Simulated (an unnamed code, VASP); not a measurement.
One calculation of Sb, two programs

Contents of INCAR:

```
SYSTEM = Sb
PREC = Accurate
ENCUT = 520
EDIFF = 1E-6
ISMEAR = 0
SIGMA = 0.01
LREAL = .False.
LASPH = .True.
NELM = 60
ALGO = Normal
ISIF = 2
LWAVE = .False.
LCHARG = .False.
NBANDS = 12
```

KPOINTS

```
Automatic mesh
0
Gamma
  9 9 9
  0 0 0
```

File POSCAR:

```
Sb
1.0
    2.1456002536      1.2387628840      3.6587425366
   -2.1456002536      1.2387628840      3.6587425366
    0.0000000000     -2.4775257680      3.6587425366
Sb
2
Direct
    0.2359371474      0.2359371474      0.2359371474
    0.7640628526      0.7640628526      0.7640628526
```

Input for the unnamed code:

```yaml
crystal:
  lattice:
    - [2.1456002536, 1.238762884, 3.6587425366]
    - [-2.1456002536, 1.238762884, 3.6587425366]
    - [0.0, -2.477525768, 3.6587425366]
  atoms:
    - { symbol: Sb, position: [0.2359371474, 0.2359371474, 0.2359371474] }
    - { symbol: Sb, position: [0.7640628526, 0.7640628526, 0.7640628526] }
hamiltonian:
  xc: lda
  pseudopotentials:
    kind: paw
    paw:
      Sb: "pseudopotentials/Sb.paw"
basis:
  ecutwfc: 420
  fft_grid_basis: typed
kpoints:
  mp_grid: { grid: [9, 9, 9], shift: [0, 0, 0] }
magnetization:
  spin_polarized: false
scf:
  occupations: { method: gaussian, width: 0.01 }
  lower_state_search: "off"
output:
  stress: true
  write_density: true
  write_potential: true
  elf: true
  volumetric_format: npy
```

Alike in both runs: task single point; functional LDA; k mesh 9 × 9 × 9; occupations gaussian, width 0.01 eV; no spin polarisation.

|  | VASP | unnamed code |
| --- | --- | --- |
| version | VASP 6.6.1 | unnamed code |
| potentials or method | VASP PAW LDA potentials, release 64 (Sb), cutoff 520 eV | plane waves (420 eV) with PAW, scalar-relativistic |
| valence electrons in the cell | 10 | 30 |

```tsv
	VASP	unnamed code	unnamed code less VASP
pressure (GPa)	0.4	0.1	-0.30
traceless stress, the component that is largest in VASP (GPa)	-0.11	-0.05	+0.058
```

LDA's correlation is that of Perdew and Zunger in VASP and of Perdew and Wang (1992) in the unnamed code. VASP's potentials hold 10 valence electrons a cell and the unnamed code's 30, so a difference there can come from the potentials and not from the codes.

Neither program's run includes spin-orbit coupling.

Cost of the runs:

- unnamed code: 5.5 s of wall time on 2 threads of an Intel Xeon Platinum 8259CL (Skylake/Cascade Lake), started by `dft run input.yaml --threads 2 --pin off --max-ram 5120MiB --backend cpu --events-out ev --progress --plain --runs-dir out`.

Each run was timed once on a host shared with other jobs, which can slow it. A time includes anything else that the run computed. The unnamed code was a development build. These times show the scale of the cost.
